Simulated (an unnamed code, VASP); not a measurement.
**Two plane-wave programs on Mg2BeS3**

```xyz
6
Lattice="4.9607 0.0000 0.0000 -2.4804 4.2961 0.0000 0.0000 0.0000 8.3515" Properties=species:S:1:pos:R:3 pbc="T T T"
Mg    0.0000    2.8641    4.1758
Mg    2.4804    1.4320    4.1758
Be    0.0000    0.0000    0.0000
S     0.0000    0.0000    1.8628
S     0.0000    0.0000    6.4887
S     0.0000    0.0000    4.1758
```

Alike in both runs: functional PBE; k mesh 6 × 6 × 2; occupations gaussian, width 0.1 eV; no spin polarisation.

The unnamed code relaxed the structure, and its values are those at the end. VASP's run is a single point on that final structure, the one shown.

|  | VASP | unnamed code |
| --- | --- | --- |
| version | VASP 6.6.1 | unnamed code |
| potentials or method | VASP PAW PBE potentials, release 64 (Mg, Be, S) | scalar-relativistic, plane waves, PAW |
| plane-wave cutoff (eV) | 600 | 420 |
| valence electrons in the cell | 24 | 40 |

The unnamed code gave:

| Item | Value |
| --- | --- |
| gap on the k mesh at the Fermi level (eV) | none |
| pressure (GPa) | 0.0 |
| rms of the force components (eV/Å) | 0.012 |

Task: Estimate VASP's values.

Result: gap on the k mesh at the Fermi level (eV): none; pressure (GPa): -0.1; rms of the force components (eV/Å): 0.012.

A gap of «none» marks a metal or a gap that the smearing closes. VASP's potentials hold 24 valence electrons a cell and the unnamed code's 40, so a difference there can come from the potentials and not from the codes.

The k mesh is coarse, so the values compare programs but aren't converged.

How long it took:

|  | unnamed code | VASP |
| --- | --- | --- |
| wall time | 18 s | not given |
| run on | 1 thread | 1 core |
| processor | Arm Neoverse V1 | virtual AMD Turin |
| launch command | `dft run input.yaml --threads 1 --pin off --max-ram 2560MiB --backend cpu --events-out ev --progress --plain --runs-dir out` | `mpirun -np 1 vasp_std > vasp.out` |

Each time is that of a single run on a host shared with other jobs, which can slow it. The unnamed code's time covers its whole relaxation, of 5 steps. The unnamed code was a development build.
